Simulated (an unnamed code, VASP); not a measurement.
**LiGeH3 in VASP and in the unnamed code**

File INCAR:

```
  PREC = Accurate
  ENCUT = 600
  EDIFF = 1E-6
  ISMEAR = 0
  SIGMA = 0.1
  LREAL = F
  LASPH = T
  NELM = 60
  ALGO = Normal
  ISIF = 3
  LWAVE = F
  LCHARG = F
  GGA = PE
  IBRION = 2
  NSW = 90
  EDIFFG = -0.04
```

File KPOINTS:

```
regular mesh
0
Gamma
  6 6 6
```

Contents of POSCAR:

```
LiGeH3
1.0
    3.6520043600      0.0000000000      0.0000000000
    0.0000000000      3.6520043600      0.0000000000
    0.0000000000      0.0000000000      3.6520043600
Li Ge H
1 1 3
Direct
    0.0000000000      0.0000000000      0.0000000000
    0.5000000000      0.5000000000      0.5000000000
    0.0000000000      0.5000000000      0.5000000000
    0.5000000000      0.5000000000      0.0000000000
    0.5000000000      0.0000000000      0.5000000000
```

Input for the unnamed code:

```yaml
crystal:
  lattice:
    - [3.65200436, 0.0, 0.0]
    - [0.0, 3.65200436, 0.0]
    - [0.0, 0.0, 3.65200436]
  atoms:
    - { symbol: Li, position: [0.0, 0.0, 0.0] }
    - { symbol: Ge, position: [0.5, 0.5, 0.5] }
    - { symbol: H, position: [0.0, 0.5, 0.5] }
    - { symbol: H, position: [0.5, 0.5, 0.0] }
    - { symbol: H, position: [0.5, 0.0, 0.5] }
basis:
  ecutwfc: 420
kpoints:
  mp_grid: { grid: [6, 6, 6] }
hamiltonian:
  xc: pbe
scf:
  occupations: { method: gaussian, width: 0.1 }
  lower_state_search: "off"
output:
  forces: true
  stress: true
  eigenvalues: true
relax:
  adjacent_minimum: "off"
  f_tol: 0.04
  max_steps: 70
  cell: { stress_tol: 0.4 }
```

Change from the starting cell: species swapped into the ErRh3C type (Pm-3m, No. 221).

Alike in both runs: task relaxation of cell and atoms; functional PBE; k mesh 6 × 6 × 6; occupations gaussian, width 0.1 eV; no spin polarisation.

|  | VASP | unnamed code |
| --- | --- | --- |
| version | VASP 6.6.1 | unnamed code |
| potentials or method | VASP PAW PBE potentials, release 64 (Li_sv, Ge_d, H), cutoff 600 eV | scalar-relativistic, plane waves, PAW |
| valence electrons in the cell | 20 | 20 |

```csv
,VASP,unnamed code,unnamed code less VASP
"gap on the k mesh at the Fermi level, each at its own relaxed structure (eV)",none,none,-
relaxed volume (Å³/atom),11.33,11.26,-0.069
relaxed cell length with the largest relative difference (Å),3.840,3.832,-0.0078
```

A gap of «none» marks a metal or a gap that the smearing closes.

Noted on VASP's run: the cutoff is short for stress, so the pressure is rough; the volume moved by over 15 %.

Run times:

- unnamed code: 5.8 s of wall time on 1 thread of an Arm Neoverse V1, started by `dft run input.yaml --threads 1 --pin off --max-ram 2560MiB --backend cpu --events-out ev --progress --plain --runs-dir out`.

Each run was timed once on a host shared with other jobs, which can slow it. The unnamed code's time covers its whole relaxation, of 4 steps. The unnamed code was a development build.
